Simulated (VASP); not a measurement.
# ZnSe2O4 in VASP: single point with r2SCAN

Aim: the single point of ZnSe2O4 with r2SCAN.

Everything below comes from runs of VASP 6.6.1. Logs are shortened: lines on timing, memory, paths and dates and some standing lists are left out, and cuts for length are marked.

### Step 1. The cell of the first run

The cell holds a slab with vacuum, 14 atoms: a = 6.557 Å, b = 6.299 Å, c = 13.002 Å, α = 90.00°, β = 90.00°, γ = 90.90°.

### Step 2. Single point, r2SCAN

File POSCAR:

```
ZnSe2O4
1.0
   -6.5567910000      0.0000000000      0.0000000000
    0.0989870000      6.2985430000      0.0000000000
    0.0000000000      0.0000000000    -13.0021900000
Zn Se O
2 4 8
Direct
    0.2886060000      0.0379060000      0.6921540000
    0.3236480000      0.5783560000      0.8572010000
    0.8043480000      0.8182640000      0.7655330000
    0.0785390000      0.0860230000      0.9563990000
    0.8164130000      0.3169740000      0.7865060000
    0.5612660000      0.0912970000      0.9597570000
    0.8243780000      0.2952610000      0.9324490000
    0.0148720000      0.5700180000      0.7596690000
    0.8432210000      0.8267760000      0.9396720000
    0.5794580000      0.5366360000      0.7693160000
    0.5820500000      0.1010140000      0.7891600000
    0.3115780000      0.8315730000      0.9581160000
    0.0335210000      0.0637950000      0.7852260000
    0.3473090000      0.2667520000      0.9703330000
```

File INCAR.step1:

```
PREC = Accurate ; ENCUT = 580
ISMEAR = 1 ; SIGMA = 0.2611
LREAL = False ; LASPH = True
NELM = 120 ; NBANDS = 61
GGA = PE ; ALGO = Normal
EDIFF = 1E-5 ; LWAVE = True
LCHARG = False ; GGA_COMPAT = False
NELMDL = -8
```

File INCAR.step2:

```
PREC = Accurate ; ENCUT = 580
EDIFF = 1E-6 ; ISMEAR = 1
SIGMA = 0.2611 ; LREAL = False
LASPH = True ; NELM = 120
ALGO = Normal ; ISIF = 2
LWAVE = False ; LCHARG = True
METAGGA = R2SCAN ; LMIXTAU = True
LELF = True ; LVHAR = True
NBANDS = 61 ; ISTART = 1
GGA_COMPAT = False
```

File KPOINTS:

```
Automatic mesh
0
Gamma
  3 3 1
  0 0.5 0
```

Potentials or basis: VASP PAW PBE potentials, release 64 (Zn, Se, O).

Started as:

```console
$ cat potpaw_PBE.64/Zn/POTCAR potpaw_PBE.64/Se/POTCAR potpaw_PBE.64/O/POTCAR > POTCAR
$ cp INCAR.step1 INCAR
$ mpirun -np 1 vasp_std > vasp.out
$ cp INCAR.step2 INCAR
$ mpirun -np 1 vasp_std > vasp.out
```

OUTCAR:

```text
PREC = Accurate
   ENCUT = 580
   EDIFF = 1E-6
   ISMEAR = 1
   LREAL = False
   LASPH = True
   NELM = 120
   ISIF = 2
   METAGGA = R2SCAN
   ISTART = 1

 ion  position               nearest neighbor table
   1  0.289  0.038  0.692-  13 2.07  11 2.33
   2  0.324  0.578  0.857-  10 2.05  12 2.07   8 2.39  14 2.46
   3  0.804  0.818  0.766-   8 2.10  13 2.15   9 2.28  10 2.29  11 2.34
   4  0.079  0.086  0.956-  14 2.09   7 2.16  12 2.23   9 2.24  13 2.25
   5  0.816  0.317  0.787-   7 1.90  11 2.04   8 2.07  10 2.11  13 2.15
   6  0.561  0.091  0.960-  14 1.80   7 2.16  11 2.22  12 2.30
   7  0.824  0.295  0.932-   5 1.90   4 2.16   6 2.16
   8  0.015  0.570  0.760-   5 2.07   3 2.10   2 2.39
   9  0.843  0.827  0.940-   4 2.24   3 2.28
  10  0.579  0.537  0.769-   2 2.05   5 2.11   3 2.29
  11  0.582  0.101  0.789-   5 2.04   6 2.22   1 2.33   3 2.34
  12  0.312  0.832  0.958-   2 2.07   4 2.23   6 2.30
  13  0.034  0.064  0.785-   1 2.07   5 2.15   3 2.15   4 2.25
  14  0.347  0.267  0.970-   6 1.80   4 2.09   2 2.46

  Warning from LATTYP: Monoclinic adjustment (A1->A3, A2->A1, A3->A2)!
  LATTYP: Found a simple monoclinic cell.
 ALAT       =     6.2993207847
 B/A-ratio  =     2.0640622131
 C/A-ratio  =     1.0408726947
 COS(beta)  =    -0.0157139164

  Lattice vectors:

 A1 = (   0.0989870000,   6.2985430000,   0.0000000000)
 A2 = (   0.0000000000,   0.0000000000, -13.0021900000)
 A3 = (  -6.5567910000,   0.0000000000,   0.0000000000)

Analysis of symmetry for initial positions (statically):
=====================================================================
 Subroutine PRICEL returns:
 Original cell was already a primitive cell.

 Routine SETGRP: Setting up the symmetry group for a
 simple monoclinic supercell.

 Subroutine GETGRP returns: Found  1 space group operations
 (whereof  1 operations were pure point group operations)
 out of a pool of  4 trial point group operations.

The static configuration has the point symmetry C_1 .

Analysis of symmetry for dynamics (positions and initial velocities):
=====================================================================
 Subroutine PRICEL returns:
 Original cell was already a primitive cell.

 Routine SETGRP: Setting up the symmetry group for a
 simple monoclinic supercell.

 Subroutine GETGRP returns: Found  1 space group operations
 (whereof  1 operations were pure point group operations)
 out of a pool of  4 trial point group operations.

The dynamic configuration has the point symmetry C_1 .

 Subroutine INISYM returns: Found  1 space group operations
 (whereof  1 operations are pure point group operations),
 and found     1 'primitive' translations

----------------------------------------------------------------------------------------

                                     Primitive cell

  volume of cell :     536.9674

  direct lattice vectors                    reciprocal lattice vectors
    -6.556791000  0.000000000  0.000000000    -0.152513631  0.002396882  0.000000000
     0.098987000  6.298543000  0.000000000     0.000000000  0.158766877  0.000000000
     0.000000000  0.000000000-13.002190000     0.000000000  0.000000000 -0.076910121

  length of vectors
     6.556791000  6.299320785 13.002190000     0.152532464  0.158766877  0.076910121

  position of ions in fractional coordinates (direct lattice)
     0.288606000  0.037906000  0.692154000
     0.323648000  0.578356000  0.857201000
     0.804348000  0.818264000  0.765533000
     0.078539000  0.086023000  0.956399000
     0.816413000  0.316974000  0.786506000
     0.561266000  0.091297000  0.959757000
     0.824378000  0.295261000  0.932449000
     0.014872000  0.570018000  0.759669000
     0.843221000  0.826776000  0.939672000
     0.579458000  0.536636000  0.769316000
     0.582050000  0.101014000  0.789160000
     0.311578000  0.831573000  0.958116000
     0.033521000  0.063795000  0.785226000
     0.347309000  0.266752000  0.970333000

  ion indices of the primitive-cell ions
   primitive index   ion index
                 1           1
                 2           2
                 3           3
                 4           4
                 5           5
                 6           6
                 7           7
                 8           8
                 9           9
                10          10
                11          11
                12          12
                13          13
                14          14

----------------------------------------------------------------------------------------

 KPOINTS: Automatic mesh

Automatic generation of k-mesh.
 Grid dimensions read from file:
 generate k-points for:    3    3    1

 Generating k-lattice:

  Cartesian coordinates                     Fractional coordinates (reciprocal lattice)
    -0.050837877  0.000798961  0.000000000     0.333333333 -0.000000000  0.000000000
     0.000000000  0.052922292  0.000000000     0.000000000  0.333333333  0.000000000
     0.000000000  0.000000000 -0.076910121     0.000000000  0.000000000  1.000000000

  Length of vectors
     0.050844155  0.052922292  0.076910121

  Shift w.r.t. Gamma in fractional coordinates (k-lattice)
     0.000000000  0.500000000  0.000000000

 Subroutine IBZKPT returns following result:
 ===========================================

 Found      5 irreducible k-points:

 Following reciprocal coordinates:
            Coordinates               Weight
  0.000000  0.166667  0.000000      2.000000
  0.333333  0.166667  0.000000      2.000000
 -0.333333  0.166667  0.000000      2.000000
  0.000000  0.500000  0.000000      1.000000
  0.333333  0.500000  0.000000      2.000000
   k-points           NKPTS =      5   k-points in BZ     NKDIM =      5   number of bands    NBANDS=     61
   number of dos      NEDOS =    301   number of ions     NIONS =     14
   total plane-waves  NPLWV = 291600
   dimension x,y,z NGX =    54 NGY =   50 NGZ =  108
   dimension x,y,z NGXF=   108 NGYF=  100 NGZF=  216
   ions per type =               2   4   8
   NGX,Y,Z   is equivalent  to a cutoff of  13.69, 13.20, 13.81 a.u.
   NGXF,Y,Z  is equivalent  to a cutoff of  27.38, 26.39, 27.62 a.u.
 SYSTEM =  unknown system
   PREC   = accura    normal or accurate (medium, high low for compatibility)
   ISTART =      1    job   : 0-new  1-cont  2-samecut
   ICHARG =      0    charge: 1-file 2-atom 10-const
   ISPIN  =      1    spin polarized calculation?
   LNONCOLLINEAR =      F non collinear calculations
   LSORBIT =      F    spin-orbit coupling
   LASPH  =      T    aspherical Exc in radial PAW
   ENCUT  =  580.0 eV  42.63 Ry    6.53 a.u.  12.88 12.37 25.53*2*pi/ulx,y,z
   NELM   =    120;   NELMIN=  2; NELMDL=  0     # of ELM steps
   EDIFF  = 0.1E-05   stopping-criterion for ELM
   LREAL  =      F    real-space projection
   EDIFFG = 0.1E-04   stopping-criterion for IOM
   NSW    =      0    number of steps for IOM
   IBRION =     -1    ionic relax: 0-MD 1-quasi-New 2-CG
   NFREE  =      0    steps in history (QN), initial steepest desc. (CG)
   ISIF   =      2    stress and relaxation
   ISYM   =      2    0-nonsym 1-usesym 2-fastsym
   POTIM  = 0.5000    time-step for ionic-motion
   TEBEG  =    0.0;   TEEND  =   0.0 temperature during run
   PSTRESS=    0.0 pullay stress
   NELECT =      96.0000    total number of electrons
   NUPDOWN=      -1.0000    fix difference up-down
   EMIN   =  10.00;   EMAX   =-10.00  energy-range for DOS
   EFERMI =   0.00;   METHOD = LEGACY
   ISMEAR =     1;   SIGMA  =   0.26  broadening in eV -4-tet -1-fermi 0-gaus
   EFERMI_NEDOS =   21; number of points for ismear=-14 and -15
   IALGO  =     38    algorithm
   IMIX   =      4    mixing-type and parameters
     AMIX     =   0.40;   BMIX     =  1.00
     AMIX_MAG =   1.60;   BMIX_MAG =  1.00
  volume/ion in A,a.u.               =      38.35       258.83
  Fermi-wavevector in a.u.,A,eV,Ry     =   0.922251  1.742802 11.572400  0.850547
  Thomas-Fermi vector in A             =   2.047757
   LORBIT       =      0    0 simple, 1 ext, 2 COOP (PROOUT), +10 PAW based schemes
   METAGGA = R2SCAN    functional components
   LHFCALC =     F    Hartree Fock is set to
   AEXX    =    0.0000 exact exchange contribution
   IVDW    =     0    specifies the selected vdW correction
   LEPSILON=     F    determine dielectric tensor
   LRPA    =     F    only Hartree local field effects (RPA)
 non-spin polarized calculation
 Methfessel and Paxton  Order N= 1 SIGMA  =   0.26
  energy-cutoff  :      580.00
  volume of cell :      536.97
 maximum number of plane-waves:     17064
 NGX is ok and might be reduce to    54
   NGX = 25   NGY = 25   NGZ = 51

 number of electron      95.9999995 magnetization

 Free energy of the ion-electron system (eV)
  ---------------------------------------------------
  ext. energy  EPLUGINS =         0.00000000
  ---------------------------------------------------
  free energy    TOTEN  =      -122.80478418 eV

  energy without entropy =     -122.83483294  energy(sigma->0) =     -122.81480043

 E-fermi :  -1.9953     XC(G=0):  -4.7698

 val. band max:       -2.1656964789   @ k =   0.3333   0.5000   0.0000
 cond. band min:      -1.9026038175   @ k =   0.0000   0.5000   0.0000
 fundamental gap:      0.2630926614
 Fermi energy:        -1.9952721875

 k-point     1 :       0.0000    0.1667    0.0000
  band No.  band energies     occupation
      1     -24.4195      2.00000
      2     -23.4431      2.00000
      3     -22.6785      2.00000
      4     -22.2645      2.00000
      5     -21.9795      2.00000
      6     -21.1154      2.00000
[... 304 lines left out ...]
     59       1.7246     -0.00000
     60       2.0141     -0.00000
 [bands above 60 left out]

------------------------ aborting loop because EDIFF is reached ----------------------------------------

  FORCE on cell =-STRESS in cart. coord.  units (eV):
  Direction    XX          YY          ZZ          XY          YZ          ZX
  --------------------------------------------------------------------------------------
  -------------------------------------------------------------------------------------
  Total      -23.2480008    -16.8807261     -9.6868186     -1.8043122      1.4199607     -1.5655336
  in kB      -69.3662547    -50.3678902    -28.9030586     -5.3836190      4.2368097     -4.6711630
  external PRESSURE =     -49.5457345 kB  Pullay stress =       0.0000000 kB

 VOLUME and BASIS-vectors are now :
 -----------------------------------------------------------------------------
  energy-cutoff  :      580.00
  volume of cell :      536.97
      direct lattice vectors                 reciprocal lattice vectors
    -6.556791000  0.000000000  0.000000000    -0.152513631  0.002396882  0.000000000
     0.098987000  6.298543000  0.000000000     0.000000000  0.158766877  0.000000000
     0.000000000  0.000000000-13.002190000     0.000000000  0.000000000 -0.076910121

 POSITION                                       TOTAL-FORCE (eV/Angst)
 -----------------------------------------------------------------------------------
     -1.88858      0.23875     -8.99952        -0.356623      0.044026     -0.491236
     -2.06484      3.64280    -11.14549        -0.264111      0.755234     -0.161810
     -5.19294      5.15387     -9.95361        -1.478373     -1.155813     -2.196125
     -0.50645      0.54182    -12.43528         0.244439     -3.894088     -0.248146
     -5.32167      1.99647    -10.22630         1.476372      1.631202      0.526743
     -3.67107      0.57504    -12.47894         1.261611     -1.047887     -0.023299
     -5.37605      1.85971    -12.12388         0.616661      0.260712      1.302619
     -0.04109      3.59028     -9.87736         0.451107      0.858717     -1.013183
     -5.44698      5.20748    -12.21779        -0.896380      2.158671      1.602181
     -3.74627      3.38002    -10.00279        -0.685713      0.059488     -0.962304
     -3.80638      0.63624    -10.26081         0.006744     -0.544833     -0.410626
     -1.96064      5.23770    -12.45761         0.516485      1.375309      0.715611
     -0.21348      0.40182    -10.20966         0.340330     -0.945727      0.881222
     -2.25083      1.68015    -12.61645        -1.232548      0.444989      0.478353
 -----------------------------------------------------------------------------------
    total drift:                                0.001457     -0.029026      0.015069

  FREE ENERGIE OF THE ION-ELECTRON SYSTEM (eV)
  ---------------------------------------------------
  free  energy   TOTEN  =      -122.8047841767 eV

  energy  without entropy=     -122.8348329417  energy(sigma->0) =     -122.81480043
```

Wall time 39 min (1 thread of Oxide Virtual Turin-like, shared host); peak memory 0.75 GiB.

What came out:

| Item | Value |
| --- | --- |
| Free energy | -122.8048 eV |
| Largest force | 3.910 eV/Å |
| Band gap on the k mesh | 0.26 eV (least direct gap 0.35 eV) |

Forces on the atoms (eV/Å):
```
Zn  -0.357  0.044 -0.491
Zn  -0.264  0.755 -0.162
Se  -1.478 -1.156 -2.196
Se   0.244 -3.894 -0.248
Se   1.476  1.631  0.527
Se   1.262 -1.048 -0.023
O    0.617  0.261  1.303
O    0.451  0.859 -1.013
O   -0.896  2.159  1.602
O   -0.686  0.059 -0.962
O    0.007 -0.545 -0.411
O    0.516  1.375  0.716
O    0.340 -0.946  0.881
O   -1.233  0.445  0.478
```

Caveat: there is no dipole correction, which matters where the two faces differ; the PAW data sets were made with another functional, which shifts forces and pressure a little.
